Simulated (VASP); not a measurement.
# NbI (P6_3/mmc) in VASP: relaxation of cell and atoms with PBE

Aim: the relaxation of cell and atoms of NbI with PBE.

All numbers are computed with VASP 6.6.1; they aren't measurements. Logs are shortened: lines on timing, memory, paths and dates and some standing lists are left out, and cuts for length are marked.

## Step 1: The cell of the first run

It takes space group P6_3/mmc (No. 194, hexagonal). Conventional cell: a = 4.755 Å, b = 4.755 Å, c = 5.783 Å, α = 90.00°, β = 90.00°, γ = 120.00°. Within 3.6 Å of Nb (site symmetry -6m2) lie 5 I at 2.75 to 2.89 Å. Within 3.6 Å of I (site symmetry -6m2) lie 5 Nb at 2.75 to 2.89 Å.

## Step 2: Relaxation of cell and atoms, PBE

INCAR reads:

```
  ALGO = Normal
  EDIFF = 1E-6
  EDIFFG = -0.01
  ENCUT = 600
  GGA = PE
  IBRION = 2
  ISIF = 3
  ISMEAR = 0
  LASPH = T
  LCHARG = F
  LREAL = F
  LWAVE = F
  NELM = 60
  NSW = 100
  PREC = Accurate
  SIGMA = 0.1
```

KPOINTS reads:

```
k-points
0
Gamma
  12 12 8
```

POSCAR reads:

```
NbI
1.0
    4.7545349301      0.0000000000      0.0000000000
   -2.3772674651      4.1175480327      0.0000000000
    0.0000000000      0.0000000000      5.7825518284
Nb I
2 2
Direct
    0.3333333333      0.6666666667      0.2500000000
    0.6666666667      0.3333333333      0.7500000000
    0.3333333333      0.6666666667      0.7500000000
    0.6666666667      0.3333333333      0.2500000000
```

Potentials or basis: VASP PAW PBE potentials, release 64 (Nb_sv, I).

Started as:

```bash
$ cat potpaw_PBE.64/Nb_sv/POTCAR potpaw_PBE.64/I/POTCAR > POTCAR
$ mpirun -np 1 vasp_std > vasp.out
```

OUTCAR:

```text
EDIFF = 1E-6
   EDIFFG = -0.01
   ENCUT = 600
   GGA = PE
   IBRION = 2
   ISIF = 3
   ISMEAR = 0
   LASPH = T
   LREAL = F
   NELM = 60
   NSW = 100
   PREC = Accurate

 ion  position               nearest neighbor table
   1  0.333  0.667  0.250-   4 2.75   4 2.75   4 2.75   3 2.89   3 2.89
   2  0.667  0.333  0.750-   3 2.75   3 2.75   3 2.75   4 2.89   4 2.89
   3  0.333  0.667  0.750-   2 2.75   2 2.75   2 2.75   1 2.89   1 2.89
   4  0.667  0.333  0.250-   1 2.75   1 2.75   1 2.75   2 2.89   2 2.89

  LATTYP: Found a hexagonal cell.
 ALAT       =     4.7545349301
 C/A-ratio  =     1.2162181819

  Lattice vectors:

 A1 = (   4.7545349301,   0.0000000000,   0.0000000000)
 A2 = (  -2.3772674651,   4.1175480327,   0.0000000000)
 A3 = (   0.0000000000,   0.0000000000,   5.7825518284)

Analysis of symmetry for initial positions (statically):
=====================================================================
 Subroutine PRICEL returns:
 Original cell was already a primitive cell.

 Routine SETGRP: Setting up the symmetry group for a
 hexagonal supercell.

 Subroutine GETGRP returns: Found 24 space group operations
 (whereof 12 operations were pure point group operations)
 out of a pool of 24 trial point group operations.

The static configuration has the point symmetry D_3d.
 The point group associated with its full space group is D_6h.

Analysis of symmetry for dynamics (positions and initial velocities):
=====================================================================
 Subroutine PRICEL returns:
 Original cell was already a primitive cell.

 Routine SETGRP: Setting up the symmetry group for a
 hexagonal supercell.

 Subroutine GETGRP returns: Found 24 space group operations
 (whereof 12 operations were pure point group operations)
 out of a pool of 24 trial point group operations.

The dynamic configuration has the point symmetry D_3d.
 The point group associated with its full space group is D_6h.

 Subroutine INISYM returns: Found 24 space group operations
 (whereof 12 operations are pure point group operations),
 and found     1 'primitive' translations

----------------------------------------------------------------------------------------

                                     Primitive cell

  volume of cell :     113.2052

  direct lattice vectors                    reciprocal lattice vectors
     4.754534930  0.000000000  0.000000000     0.210325513  0.121431492  0.000000000
    -2.377267465  4.117548033  0.000000000     0.000000000  0.242862984  0.000000000
     0.000000000  0.000000000  5.782551828     0.000000000  0.000000000  0.172934031

  length of vectors
     4.754534930  4.754534930  5.782551828     0.242862984  0.242862984  0.172934031

  position of ions in fractional coordinates (direct lattice)
     0.333333333  0.666666667  0.250000000
     0.666666667  0.333333333  0.750000000
     0.333333333  0.666666667  0.750000000
     0.666666667  0.333333333  0.250000000

  ion indices of the primitive-cell ions
   primitive index   ion index
                 1           1
                 2           2
                 3           3
                 4           4

----------------------------------------------------------------------------------------

 KPOINTS: k-points

Automatic generation of k-mesh.
 Grid dimensions read from file:
 generate k-points for:   12   12    8

 Generating k-lattice:

  Cartesian coordinates                     Fractional coordinates (reciprocal lattice)
     0.017527126  0.010119291  0.000000000     0.083333333 -0.000000000  0.000000000
     0.000000000  0.020238582  0.000000000     0.000000000  0.083333333  0.000000000
     0.000000000  0.000000000  0.021616754     0.000000000  0.000000000  0.125000000

  Length of vectors
     0.020238582  0.020238582  0.021616754

  Shift w.r.t. Gamma in fractional coordinates (k-lattice)
     0.000000000  0.000000000  0.000000000

 Subroutine IBZKPT returns following result:
 ===========================================

 Found     95 irreducible k-points:

 Following reciprocal coordinates:
            Coordinates               Weight
  0.000000  0.000000  0.000000      1.000000
  0.083333  0.000000  0.000000      6.000000
  0.166667  0.000000  0.000000      6.000000
  0.250000  0.000000  0.000000      6.000000
  0.333333  0.000000  0.000000      6.000000
  0.416667  0.000000  0.000000      6.000000
[... 16 lines left out ...]
  0.250000  0.000000  0.125000     12.000000
  0.333333  0.000000  0.125000     12.000000
 [... further k-points ...]
   k-points           NKPTS =     95   k-points in BZ     NKDIM =     95   number of bands    NBANDS=     24
   number of dos      NEDOS =    301   number of ions     NIONS =      4
   total plane-waves  NPLWV =  76800
   dimension x,y,z NGX =    40 NGY =   40 NGZ =   48
   dimension x,y,z NGXF=    80 NGYF=   80 NGZF=   96
   ions per type =               2   2
   NGX,Y,Z   is equivalent  to a cutoff of  13.99, 13.99, 13.80 a.u.
   NGXF,Y,Z  is equivalent  to a cutoff of  27.97, 27.97, 27.60 a.u.
 SYSTEM =  unknown system
   PREC   = accura    normal or accurate (medium, high low for compatibility)
   ISTART =      0    job   : 0-new  1-cont  2-samecut
   ICHARG =      2    charge: 1-file 2-atom 10-const
   ISPIN  =      1    spin polarized calculation?
   LNONCOLLINEAR =      F non collinear calculations
   LSORBIT =      F    spin-orbit coupling
   LASPH  =      T    aspherical Exc in radial PAW
   ENCUT  =  600.0 eV  44.10 Ry    6.64 a.u.   9.50  9.50 11.55*2*pi/ulx,y,z
   NELM   =     60;   NELMIN=  2; NELMDL= -5     # of ELM steps
   EDIFF  = 0.1E-05   stopping-criterion for ELM
   LREAL  =      F    real-space projection
   EDIFFG = -.1E-01   stopping-criterion for IOM
   NSW    =    100    number of steps for IOM
   IBRION =      2    ionic relax: 0-MD 1-quasi-New 2-CG
   NFREE  =      1    steps in history (QN), initial steepest desc. (CG)
   ISIF   =      3    stress and relaxation
   ISYM   =      2    0-nonsym 1-usesym 2-fastsym
   POTIM  = 0.5000    time-step for ionic-motion
   TEBEG  =    0.0;   TEEND  =   0.0 temperature during run
   PSTRESS=    0.0 pullay stress
   NELECT =      40.0000    total number of electrons
   NUPDOWN=      -1.0000    fix difference up-down
   EMIN   =  10.00;   EMAX   =-10.00  energy-range for DOS
   EFERMI =   0.00;   METHOD = LEGACY
   ISMEAR =     0;   SIGMA  =   0.10  broadening in eV -4-tet -1-fermi 0-gaus
   EFERMI_NEDOS =   21; number of points for ismear=-14 and -15
   IALGO  =     38    algorithm
   IMIX   =      4    mixing-type and parameters
     AMIX     =   0.40;   BMIX     =  1.00
     AMIX_MAG =   1.60;   BMIX_MAG =  1.00
  volume/ion in A,a.u.               =      28.30       190.99
  Fermi-wavevector in a.u.,A,eV,Ry     =   1.157371  2.187115 18.225120  1.339509
  Thomas-Fermi vector in A             =   2.293983
   LORBIT       =      0    0 simple, 1 ext, 2 COOP (PROOUT), +10 PAW based schemes
   GGA     = PE    functional components
   LHFCALC =     F    Hartree Fock is set to
   AEXX    =    0.0000 exact exchange contribution
   IVDW    =     0    specifies the selected vdW correction
   LEPSILON=     F    determine dielectric tensor
   LRPA    =     F    only Hartree local field effects (RPA)
 conjugate gradient relaxation of ions
 non-spin polarized calculation
 Gauss-broadening in eV      SIGMA  =   0.10
  energy-cutoff  :      600.00
  volume of cell :      113.21
 maximum number of plane-waves:      3828
 NGX is ok and might be reduce to    40

--------------------------------------- Ionic step        1  -------------------------------------------

 number of electron      40.0000001 magnetization

 Free energy of the ion-electron system (eV)
  ---------------------------------------------------
  ext. energy  EPLUGINS =         0.00000000
  ---------------------------------------------------
  free energy    TOTEN  =       -18.63630822 eV

  energy without entropy =      -18.60950441  energy(sigma->0) =      -18.62290632

------------------------ aborting loop because EDIFF is reached ----------------------------------------

  FORCE on cell =-STRESS in cart. coord.  units (eV):
  Direction    XX          YY          ZZ          XY          YZ          ZX
  --------------------------------------------------------------------------------------
  -------------------------------------------------------------------------------------
  Total       -0.1705334     -0.1705334     -0.1842372      0.0000000      0.0000000      0.0000000
  in kB       -2.4135360     -2.4135360     -2.6074844      0.0000000      0.0000000      0.0000000
  external PRESSURE =      -2.4781854 kB  Pullay stress =       0.0000000 kB

 VOLUME and BASIS-vectors are now :
 -----------------------------------------------------------------------------
  energy-cutoff  :      600.00
  volume of cell :      113.21
      direct lattice vectors                 reciprocal lattice vectors
     4.754534930  0.000000000  0.000000000     0.210325513  0.121431492  0.000000000
    -2.377267465  4.117548033  0.000000000     0.000000000  0.242862984  0.000000000
     0.000000000  0.000000000  5.782551828     0.000000000  0.000000000  0.172934031
[... 39 lines left out ...]
 POSITION                                       TOTAL-FORCE (eV/Angst)
 -----------------------------------------------------------------------------------
     -0.00000      2.73939      1.44243        -0.000000     -0.000000      0.000000
      2.37238      1.36969      4.32728         0.000000      0.000000      0.000000
     -0.00000      2.73939      4.32728         0.000000     -0.000000      0.000000
      2.37238      1.36969      1.44243        -0.000000      0.000000      0.000000
 -----------------------------------------------------------------------------------
    total drift:                                0.000000     -0.000000      0.000000

  FREE ENERGIE OF THE ION-ELECTRON SYSTEM (eV)
  ---------------------------------------------------
  free  energy   TOTEN  =       -18.6364227236 eV

  energy  without entropy=      -18.6099416063  energy(sigma->0) =      -18.62318216

--------------------------------------- Ionic step        3  -------------------------------------------

 number of electron      40.0000001 magnetization

 Free energy of the ion-electron system (eV)
  ---------------------------------------------------
  ext. energy  EPLUGINS =         0.00000000
  ---------------------------------------------------
  free energy    TOTEN  =       -18.63662192 eV

  energy without entropy =      -18.61000069  energy(sigma->0) =      -18.62331131

 E-fermi :   8.3336     XC(G=0):  -9.8517

 val. band max:        8.3313236141   @ k =   0.3333   0.2500   0.3750
 cond. band min:       8.3387603016   @ k =   0.2500   0.0000   0.3750
 fundamental gap:      0.0074366875
 Fermi energy:         8.3336347727

 k-point     1 :       0.0000    0.0000    0.0000
  band No.  band energies     occupation
      1     -47.1011      2.00000
      2     -47.0957      2.00000
      3     -23.3798      2.00000
      4     -23.3195      2.00000
      5     -23.2230      2.00000
      6     -23.2230      2.00000
[... 16 lines left out ...]
     23       9.0723      0.00000
     24       9.9063      0.00000
[... 598 lines left out ...]
      2     -47.0966      2.00000
      3     -23.3660      2.00000
      4     -23.3340      2.00000
      5     -23.2329      2.00000
      6     -23.2276      2.00000
[... 16 lines left out ...]
     23       8.8430      0.00000
     24       8.9445      0.00000

 [... further k-points ...]

------------------------ aborting loop because EDIFF is reached ----------------------------------------

  FORCE on cell =-STRESS in cart. coord.  units (eV):
  Direction    XX          YY          ZZ          XY          YZ          ZX
  --------------------------------------------------------------------------------------
  -------------------------------------------------------------------------------------
  Total        0.0072368      0.0072368     -0.0052521     -0.0000000      0.0000000      0.0000000
  in kB        0.1027892      0.1027892     -0.0745987     -0.0000000      0.0000000      0.0000000
  external PRESSURE =       0.0436599 kB  Pullay stress =       0.0000000 kB

 VOLUME and BASIS-vectors are now :
 -----------------------------------------------------------------------------
  energy-cutoff  :      600.00
  volume of cell :      112.80
      direct lattice vectors                 reciprocal lattice vectors
     4.749017372  0.000000000  0.000000000     0.210569876  0.121572575  0.000000000
    -2.374508686  4.112769687  0.000000000    -0.000000000  0.243145149  0.000000000
     0.000000000  0.000000000  5.775302023    -0.000000000 -0.000000000  0.173151118

 POSITION                                       TOTAL-FORCE (eV/Angst)
 -----------------------------------------------------------------------------------
     -0.00000      2.74185      1.44383        -0.000000     -0.000000      0.000000
      2.37451      1.37092      4.33148         0.000000      0.000000      0.000000
     -0.00000      2.74185      4.33148        -0.000000      0.000000      0.000000
      2.37451      1.37092      1.44383         0.000000      0.000000      0.000000
 -----------------------------------------------------------------------------------
    total drift:                                0.000000     -0.000000      0.000000

  FREE ENERGIE OF THE ION-ELECTRON SYSTEM (eV)
  ---------------------------------------------------
  free  energy   TOTEN  =       -18.6366219232 eV

  energy  without entropy=      -18.6100006891  energy(sigma->0) =      -18.62331131

 reached required accuracy - stopping structural energy minimisation
```

It took 7.7 min on 1 thread of Intel Xeon 6975P-C (Granite Rapids), shared host; peak memory 0.5 GiB.

Results:

| Quantity | Value |
| --- | --- |
| Free energy | -18.6366 eV |
| Relaxed volume | 28.20 Å³/atom |
| Relaxed cell | a = 4.749 Å, b = 4.749 Å, c = 5.775 Å, α = 90.00°, β = 90.00°, γ = 120.00° |
| Space group after relaxing (to 0.1 Å) | P6_3/mmc (No. 194) |
| Energy gained by relaxing | 0.1 meV/atom |
| Ionic steps | 3 |
| Pressure after relaxing | 0.0 GPa |
| Band gap on the k mesh | zero (bands 20 and 21 overlap by 0.72 eV) |

Step by step:
| step | energy change (eV) | largest force (eV/Å) | pressure (GPa) | volume (Å³) |
| --- | --- | --- | --- | --- |
| 1 | 0.0000 | 0.0000 | -0.25 | 113.21 |
| 2 | -0.0001 | 0.0000 | 0.22 | 112.49 |
| 3 | -0.0003 | 0.0000 | 0.00 | 112.80 |

Final structure:
```xyz
4
Lattice="4.7490 0.0000 0.0000 -2.3745 4.1128 0.0000 0.0000 0.0000 5.7753" Properties=species:S:1:pos:R:3 pbc="T T T"
Nb    0.0000    2.7418    1.4438
Nb    2.3745    1.3709    4.3315
I     0.0000    2.7418    4.3315
I     2.3745    1.3709    1.4438
```

Levels at points of the mesh, in eV from the Fermi level:
```
           k point  band 16  band 17  band 18  band 19  band 20  band 21  band 22  band 23  band 24
(0.00, 0.00, 0.00)    -3.89    -1.64    -1.64    -1.18     0.20     0.20     0.26     0.74     1.57
(0.50, 0.00, 0.00)    -4.74    -2.09    -1.37    -0.74    -0.58    -0.35    -0.08     0.36     0.63
(0.00, 0.00, 0.50)    -6.03    -0.26    -0.26    -0.26    -0.26     0.33     0.33     2.13     2.13
(0.50, 0.00, 0.50)    -5.58    -1.00    -1.00    -0.51    -0.51     0.25     0.25     0.47     0.47
```

Caveat: spin-orbit coupling is left out, which moves the levels of the heavy elements.
